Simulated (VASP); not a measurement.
A run of VASP 6.6.1 is set up as follows.

File POSCAR:

```
Ti3Al5
1.0
    4.0932012001      0.0000000000      0.0000000000
    0.0000000000      4.0932012001      0.0000000000
    0.0000000000      0.0000000000      7.9086853463
Ti Al
3 5
Direct
    0.0000000000      0.0000000000      0.5000000000
    0.5000000000      0.5000000000      0.0000000000
    0.5000000000      0.5000000000      0.5000000000
    0.0000000000      0.5000000000      0.2513308222
    0.0000000000      0.5000000000      0.7486691778
    0.5000000000      0.0000000000      0.2513308222
    0.5000000000      0.0000000000      0.7486691778
    0.0000000000      0.0000000000      0.0000000000
```

The input INCAR.step1:

```
PREC = Accurate
ENCUT = 520
ISMEAR = 0
SIGMA = 0.15
LREAL = F
LASPH = T
NELM = 80
NBANDS = 36
GGA = PE
ALGO = Normal
EDIFF = 1E-4
LWAVE = T
LCHARG = F
```

INCAR.step2

```
PREC = Accurate
ENCUT = 520
EDIFF = 1E-6
ISMEAR = 0
SIGMA = 0.15
LREAL = F
LASPH = T
NELM = 80
ALGO = Normal
ISIF = 2
LWAVE = F
LCHARG = F
METAGGA = R2SCAN
LMIXTAU = T
NBANDS = 36
ISTART = 1
```

KPOINTS

```
regular mesh
0
Gamma
  10 10 6
```

Potentials or basis: VASP PAW PBE potentials, release 64 (Ti_sv, Al).

The run is started by

```bash
$ cat potpaw_PBE.64/Ti_sv/POTCAR potpaw_PBE.64/Al/POTCAR > POTCAR
$ cp INCAR.step1 INCAR
$ mpirun -np 1 vasp_std > vasp.out
$ cp INCAR.step2 INCAR
$ mpirun -np 1 vasp_std > vasp.out
```

(1) Predict the largest force.

(2) Predict the band gap on the k mesh.

(3) What does it give for the pressure?

## Answers

(1) 0.100 eV/Å.

(2) zero (an odd number of electrons rules out a gap without spin polarisation).

(3) -4.7 GPa.

Caveat: the cell differs from its parent crystal (strain +0.050 along x and y, -0.050 along z); the stress differs along the axes, from -8 to 2 GPa; the PAW data sets were made with another functional, which shifts forces and pressure a little.

The r2SCAN single point behind this (8 atoms in its input) needed 13 min of wall time on one MPI rank of Intel Xeon 6975P-C (Granite Rapids). The host was shared, so the time is rough.
